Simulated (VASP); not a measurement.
# Be (Fm-3m) in VASP: a series of runs

Be is run at these levels: PBEsol; tasks: single point.

Program: VASP 6.6.1. These are calculated values, not measurements. Logs are shortened: lines on timing, memory, paths and dates and some standing lists are left out, and cuts for length are marked.

## (1) The cell of the first run

Symmetry: Fm-3m, No. 225, cubic system. Conventional cell: a = 2.663 Å, b = 2.663 Å, c = 2.663 Å, α = 90.00°, β = 90.00°, γ = 90.00°. Be (site symmetry m-3m) has 12 Be at 1.88 Å within 2.5 Å.

This isn't the form of Be at room conditions, which is hcp.

## (2) Single point, PBEsol (4.72 Å³/atom)

Input file INCAR:

```
SYSTEM = Be
ALGO = Normal
EDIFF = 1E-6
ENCUT = 600
GGA = PS
GGA_COMPAT = .FALSE.
ISIF = 2
ISMEAR = -1
LASPH = .TRUE.
LCHARG = .FALSE.
LREAL = .FALSE.
LWAVE = .FALSE.
NBANDS = 7
NELM = 120
PREC = Accurate
SIGMA = 0.05
```

Input file KPOINTS:

```
k-points
0
G
  25 25 25
  0 0 0
```

Input file POSCAR:

```
Be
1.0
    0.0000000000      1.3313014533      1.3313014533
    1.3313014533      0.0000000000      1.3313014533
    1.3313014533      1.3313014533      0.0000000000
Be
1
Direct
    0.0000000000      0.0000000000      0.0000000000
```

Potentials or basis: VASP PAW PBE potentials, release 64 (Be).

The run is started by

```sh
$ cat potpaw_PBE.64/Be/POTCAR > POTCAR
$ mpirun -np 1 vasp_std > vasp.out
```

OUTCAR:

```text
SYSTEM = Be
   EDIFF = 1E-6
   ENCUT = 600
   GGA = PS
   ISIF = 2
   ISMEAR = -1
   LASPH = .TRUE.
   LREAL = .FALSE.
   NELM = 120
   PREC = Accurate

 ion  position               nearest neighbor table
   1  0.000  0.000  0.000-

  LATTYP: Found a face centered cubic cell.
 ALAT       =     2.6626029066

  Lattice vectors:

 A1 = (   0.0000000000,   1.3313014533,   1.3313014533)
 A2 = (   1.3313014533,   0.0000000000,   1.3313014533)
 A3 = (   1.3313014533,   1.3313014533,   0.0000000000)

Analysis of symmetry for initial positions (statically):
=====================================================================
 Subroutine PRICEL returns:
 Original cell was already a primitive cell.

 Routine SETGRP: Setting up the symmetry group for a
 face centered cubic supercell.

 Subroutine GETGRP returns: Found 48 space group operations
 (whereof 48 operations were pure point group operations)
 out of a pool of 48 trial point group operations.

The static configuration has the point symmetry O_h .

Analysis of symmetry for dynamics (positions and initial velocities):
=====================================================================
 Subroutine PRICEL returns:
 Original cell was already a primitive cell.

 Routine SETGRP: Setting up the symmetry group for a
 face centered cubic supercell.

 Subroutine GETGRP returns: Found 48 space group operations
 (whereof 48 operations were pure point group operations)
 out of a pool of 48 trial point group operations.

The dynamic configuration has the point symmetry O_h .

 Subroutine INISYM returns: Found 48 space group operations
 (whereof 48 operations are pure point group operations),
 and found     1 'primitive' translations

----------------------------------------------------------------------------------------

                                     Primitive cell

  volume of cell :       4.7191

  direct lattice vectors                    reciprocal lattice vectors
     0.000000000  1.331301453  1.331301453    -0.375572338  0.375572338  0.375572338
     1.331301453  0.000000000  1.331301453     0.375572338 -0.375572338  0.375572338
     1.331301453  1.331301453  0.000000000     0.375572338  0.375572338 -0.375572338

  length of vectors
     1.882744571  1.882744571  1.882744571     0.650510372  0.650510372  0.650510372

  position of ions in fractional coordinates (direct lattice)
     0.000000000  0.000000000  0.000000000

  ion indices of the primitive-cell ions
   primitive index   ion index
                 1           1

----------------------------------------------------------------------------------------

 KPOINTS: k-points

Automatic generation of k-mesh.
 Grid dimensions read from file:
 generate k-points for:   25   25   25

 Generating k-lattice:

  Cartesian coordinates                     Fractional coordinates (reciprocal lattice)
    -0.015022894  0.015022894  0.015022894     0.040000000  0.000000000  0.000000000
     0.015022894 -0.015022894  0.015022894     0.000000000  0.040000000  0.000000000
     0.015022894  0.015022894 -0.015022894     0.000000000  0.000000000  0.040000000

  Length of vectors
     0.026020415  0.026020415  0.026020415

  Shift w.r.t. Gamma in fractional coordinates (k-lattice)
     0.000000000  0.000000000  0.000000000

 Subroutine IBZKPT returns following result:
 ===========================================

 Found    455 irreducible k-points:

 Following reciprocal coordinates:
            Coordinates               Weight
  0.000000  0.000000  0.000000      1.000000
  0.040000  0.000000  0.000000      8.000000
  0.080000  0.000000  0.000000      8.000000
  0.120000  0.000000  0.000000      8.000000
  0.160000  0.000000  0.000000      8.000000
  0.200000  0.000000  0.000000      8.000000
[... 16 lines left out ...]
  0.400000  0.040000  0.000000     24.000000
  0.440000  0.040000  0.000000     24.000000
 [... further k-points ...]
   k-points           NKPTS =    455   k-points in BZ     NKDIM =    455   number of bands    NBANDS=      7
   number of dos      NEDOS =    301   number of ions     NIONS =      1
   total plane-waves  NPLWV =   4096
   dimension x,y,z NGX =    16 NGY =   16 NGZ =   16
   dimension x,y,z NGXF=    32 NGYF=   32 NGZF=   32
   ions per type =               1
   NGX,Y,Z   is equivalent  to a cutoff of  14.13, 14.13, 14.13 a.u.
   NGXF,Y,Z  is equivalent  to a cutoff of  28.26, 28.26, 28.26 a.u.
 SYSTEM =  Be
   PREC   = accura    normal or accurate (medium, high low for compatibility)
   ISTART =      0    job   : 0-new  1-cont  2-samecut
   ICHARG =      2    charge: 1-file 2-atom 10-const
   ISPIN  =      1    spin polarized calculation?
   LNONCOLLINEAR =      F non collinear calculations
   LSORBIT =      F    spin-orbit coupling
   LASPH  =      T    aspherical Exc in radial PAW
   ENCUT  =  600.0 eV  44.10 Ry    6.64 a.u.   3.76  3.76  3.76*2*pi/ulx,y,z
   NELM   =    120;   NELMIN=  2; NELMDL= -5     # of ELM steps
   EDIFF  = 0.1E-05   stopping-criterion for ELM
   LREAL  =      F    real-space projection
[... 7 lines left out ...]
   TEBEG  =    0.0;   TEEND  =   0.0 temperature during run
   PSTRESS=    0.0 pullay stress
   NELECT =       2.0000    total number of electrons
   NUPDOWN=      -1.0000    fix difference up-down
   EMIN   =  10.00;   EMAX   =-10.00  energy-range for DOS
   EFERMI =   0.00;   METHOD = LEGACY
   ISMEAR =    -1;   SIGMA  =   0.05  broadening in eV -4-tet -1-fermi 0-gaus
   EFERMI_NEDOS =   21; number of points for ismear=-14 and -15
   IALGO  =     38    algorithm
   IMIX   =      4    mixing-type and parameters
     AMIX     =   0.40;   BMIX     =  1.00
     AMIX_MAG =   1.60;   BMIX_MAG =  1.00
  volume/ion in A,a.u.               =       4.72        31.85
  Fermi-wavevector in a.u.,A,eV,Ry     =   1.229698  2.323792 20.574143  1.512157
  Thomas-Fermi vector in A             =   2.364575
   LORBIT       =      0    0 simple, 1 ext, 2 COOP (PROOUT), +10 PAW based schemes
   GGA     = PS    functional components
   LHFCALC =     F    Hartree Fock is set to
   AEXX    =    0.0000 exact exchange contribution
   IVDW    =     0    specifies the selected vdW correction
   LEPSILON=     F    determine dielectric tensor
   LRPA    =     F    only Hartree local field effects (RPA)
 non-spin polarized calculation
  energy-cutoff  :      600.00
  volume of cell :        4.72
 maximum number of plane-waves:       169
   NGX =  7   NGY =  7   NGZ =  7

 number of electron       2.0000000 magnetization

 Free energy of the ion-electron system (eV)
  ---------------------------------------------------
  ext. energy  EPLUGINS =         0.00000000
  ---------------------------------------------------
  free energy    TOTEN  =        -2.96005874 eV

  energy without entropy =       -2.95957539  energy(sigma->0) =       -2.95981706

 E-fermi :  12.7118     XC(G=0): -12.4418

 val. band max:       12.6361812803   @ k =  -0.2800   0.4400   0.2000
 cond. band min:      12.7212313059   @ k =  -0.3600   0.3600   0.0400
 fundamental gap:      0.0850500256
 Fermi energy:        12.7118136038

 k-point     1 :       0.0000    0.0000    0.0000
  band No.  band energies     occupation
      1      -2.0792      2.00000
      2      41.7882      0.00000
      3      41.7882      0.00000
      4      41.7882      0.00000
      5      53.1172      0.00000
      6      53.1172      0.00000
      7      53.1172      0.00000

 k-point     2 :       0.0400    0.0000    0.0000
  band No.  band energies     occupation
      1      -2.0208      2.00000
      2      41.0483      0.00000
      3      41.6223      0.00000
      4      41.6223      0.00000
      5      51.9897      0.00000
      6      53.4159      0.00000
      7      53.4159      0.00000

 k-point     3 :       0.0800    0.0000    0.0000
  band No.  band energies     occupation
      1      -1.8451      2.00000
      2      39.0371      0.00000
      3      41.1812      0.00000
      4      41.1812      0.00000
      5      51.1502      0.00000
      6      54.2230      0.00000
      7      54.2230      0.00000

 k-point     4 :       0.1200    0.0000    0.0000
  band No.  band energies     occupation
      1      -1.5516      2.00000
      2      36.2811      0.00000
      3      40.5841      0.00000
      4      40.5841      0.00000
      5      51.1144      0.00000
      6      55.2772      0.00000
      7      55.2772      0.00000

 k-point     5 :       0.1600    0.0000    0.0000
  band No.  band energies     occupation
      1      -1.1397      2.00000
      2      33.2425      0.00000
      3      39.9403      0.00000
      4      39.9403      0.00000
      5      51.5951      0.00000
      6      56.0457      0.00000
      7      56.0457      0.00000

 k-point     6 :       0.2000    0.0000    0.0000
  band No.  band energies     occupation
      1      -0.6096      2.00000
      2      30.1717      0.00000
      3      39.3230      0.00000
      4      39.3230      0.00000
      5      52.3517      0.00000
      6      55.7900      0.00000
      7      55.7900      0.00000

 k-point     7 :       0.2400    0.0000    0.0000
  band No.  band energies     occupation
      1       0.0365      2.00000
      2      27.1927      0.00000
      3      38.7739      0.00000
      4      38.7739      0.00000
      5      53.0939      0.00000
      6      54.6442      0.00000
      7      54.6442      0.00000
[... 121 lines left out ...]
 k-point    20 :       0.2800    0.0400    0.0000
  band No.  band energies     occupation
      1       0.5881      2.00000
      2      25.2990      0.00000
      3      37.0967      0.00000
      4      39.4995      0.00000
      5      50.2738      0.00000
      6      55.0106      0.00000
      7      55.2570      0.00000

 k-point    21 :       0.3200    0.0400    0.0000
  band No.  band energies     occupation
      1       1.4132      2.00000
      2      22.6180      0.00000
      3      36.7791      0.00000
      4      38.9814      0.00000
      5      49.1931      0.00000
      6      53.8204      0.00000
      7      55.3236      0.00000

 k-point    22 :       0.3600    0.0400    0.0000
  band No.  band energies     occupation
      1       2.3175      2.00000
      2      20.1800      0.00000
      3      36.5952      0.00000
      4      38.4985      0.00000
      5      48.2314      0.00000
      6      52.4931      0.00000
      7      54.7945      0.00000

 k-point    23 :       0.4000    0.0400    0.0000
  band No.  band energies     occupation
      1       3.2529      2.00000
      2      18.0504      0.00000
      3      36.5403      0.00000
      4      38.0485      0.00000
      5      47.5099      0.00000
      6      51.3496      0.00000
      7      54.1755      0.00000

 k-point    24 :       0.4400    0.0400    0.0000
  band No.  band energies     occupation
      1       4.1242      2.00000
      2      16.3360      0.00000
      3      36.6048      0.00000
      4      37.6314      0.00000
      5      47.0695      0.00000
      6      50.4308      0.00000
      7      53.7199      0.00000

 [... further k-points ...]

------------------------ aborting loop because EDIFF is reached ----------------------------------------

  FORCE on cell =-STRESS in cart. coord.  units (eV):
  Direction    XX          YY          ZZ          XY          YZ          ZX
  --------------------------------------------------------------------------------------
  -------------------------------------------------------------------------------------
  Total        4.2338601      4.2338601      4.2338601      0.0000000      0.0000000      0.0000000
  in kB     1437.4338536   1437.4338536   1437.4338536      0.0000000      0.0000000      0.0000000
  external PRESSURE =    1437.4338536 kB  Pullay stress =       0.0000000 kB

 VOLUME and BASIS-vectors are now :
 -----------------------------------------------------------------------------
  energy-cutoff  :      600.00
  volume of cell :        4.72
      direct lattice vectors                 reciprocal lattice vectors
     0.000000000  1.331301453  1.331301453    -0.375572338  0.375572338  0.375572338
     1.331301453  0.000000000  1.331301453     0.375572338 -0.375572338  0.375572338
     1.331301453  1.331301453  0.000000000     0.375572338  0.375572338 -0.375572338

 POSITION                                       TOTAL-FORCE (eV/Angst)
 -----------------------------------------------------------------------------------
      0.00000      0.00000      0.00000        -0.000000      0.000000      0.000000
 -----------------------------------------------------------------------------------
    total drift:                                0.000000      0.000000      0.000000

  FREE ENERGIE OF THE ION-ELECTRON SYSTEM (eV)
  ---------------------------------------------------
  free  energy   TOTEN  =        -2.9600587382 eV

  energy  without entropy=       -2.9595753905  energy(sigma->0) =       -2.95981706
```

Run time: 8.6 s. Hardware: 1 thread of Intel Xeon 8481C, shared host; peak memory 0.12 GiB.

What came out:

```yaml
Free_energy: -2.9601 eV
Pressure: 143.7 GPa
Band_gap_on_the_k_mesh: zero (bands 1 and 2 overlap by 1.14 eV)
```

Caveat: the cell stands under pressure; the PAW data sets were made with another functional, which shifts forces and pressure a little.

(Continued in part 2 of 2.)

The gap in the log of VASP goes by the Fermi energy; the results here count the filled bands.